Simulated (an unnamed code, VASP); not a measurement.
# One calculation of Hf, two programs

INCAR

```
SYSTEM = Hf
ALGO     = Normal         ! electronic algorithm
EDIFF    = 1E-6           ! SCF threshold, eV
ENCUT    = 500            ! plane-wave cutoff, eV
GGA      = PE             ! functional
GGA_COMPAT= .False.      
ISIF     = 2              ! what is computed and relaxed
ISMEAR   = 1              ! smearing method
LASPH    = .True.         ! aspherical terms in the spheres
LCHARG   = .True.         ! write CHGCAR
LELF     = .True.         ! ELF
LREAL    = .False.        ! projectors in reciprocal space
LVHAR    = .True.       
LWAVE    = .False.        ! write WAVECAR
NBANDS   = 11             ! bands
NELM     = 120            ! most SCF steps
PREC     = Accurate       ! precision mode
SIGMA    = 0.2            ! smearing width, eV
```

KPOINTS

```
k-points
0
Gamma
  10 10 10
  0 0 0
```

Contents of POSCAR:

```
Hf
1.0
   -1.8050000000      1.8050000000      1.8050000000
    1.8050000000     -1.8050000000      1.8050000000
    1.8050000000      1.8050000000     -1.8050000000
Hf
1
Direct
    0.0000000000      0.0000000000      0.0000000000
```

Input for the unnamed code:

```yaml
crystal:
  lattice:
    bravais: bcc
    a: 3.61
  space_group: 229
  atoms:
    - { symbol: Hf, position: [0.0, 0.0, 0.0] }
  reduce_to_primitive: true
kpoints:
  mp_grid:
    grid: [10, 10, 10]
hamiltonian:
  xc: pbe
scf:
  occupations:
    method: methfessel_paxton
    width: 0.2
output:
  forces: true
  stress: true
```

Alike in both runs: task single point; functional PBE; k mesh 10 × 10 × 10; occupations methfessel-paxton of order 1, width 0.2 eV; no spin polarisation.

|  | VASP | unnamed code |
| --- | --- | --- |
| version | VASP 6.6.1 | unnamed code |
| potentials or method | VASP PAW PBE potentials, release 64 (Hf_pv), cutoff 500 eV | plane waves, PAW |
| valence electrons in the cell | 10 | 26 |

The unnamed code gave:

```
pressure (GPa) : -4.9
```

Question: Which values does VASP return?

Answer: Pressure (GPa): -5.3.

With one functional, cell and mesh, what is left measures potentials, basis and numerics. VASP's potentials hold 10 valence electrons a cell and the unnamed code's 26, so a difference there can come from the potentials and not from the codes.

Neither program's run includes spin-orbit coupling.
